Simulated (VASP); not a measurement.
Here is a VASP 6.6.1 calculation.

The input INCAR:

```
SYSTEM = W
  PREC = Accurate
  ENCUT = 400
  EDIFF = 1E-6
  ISMEAR = -1
  SIGMA = 0.1
  LREAL = .False.
  LASPH = .True.
  NELM = 120
  ALGO = Normal
  ISIF = 2
  LWAVE = .False.
  LCHARG = .False.
  LDIPOL = .True.
  IDIPOL = 3
  DIPOL = 0.5 0.5 0.500
  GGA = CA
  NBANDS = 21
  GGA_COMPAT = .False.
  NELMDL = -8
```

Contents of KPOINTS:

```
Automatic mesh
0
Gamma
  14 14 1
  0 0 0
```

The input POSCAR:

```
W
1.0
    2.7149357195      0.0000000000      0.0000000000
   -0.9049785732      2.5596659437      0.0000000000
    0.0000000000      0.0000000000      9.0412000000
W
2
Direct
    0.2500000000      0.2500000000      0.3871163508
    0.7500000000      0.7500000000      0.6128836492
```

Potentials or basis: VASP PAW LDA potentials, release 64 (W_sv).

Command:

```sh
$ cat potpaw_LDA.64/W_sv/POTCAR > POTCAR
$ mpirun -np 1 vasp_std > vasp.out
```

Predict the band gap on the k mesh.

zero (bands 14 and 15 overlap by 2.19 eV).

Predict the largest force.

0.136 eV/Å.

Forces in eV/Å, atoms in the order of the input:
```
W    0.000  0.000 -0.136
W    0.000  0.000  0.136
```

Caveat: spin-orbit coupling is left out, which moves the levels of the heavy elements.

Cost: the LDA single point behind this (2 atoms in its input) took 73 s (wall time) on one MPI rank of Intel Xeon 8481C. The host was shared, so the time is rough.
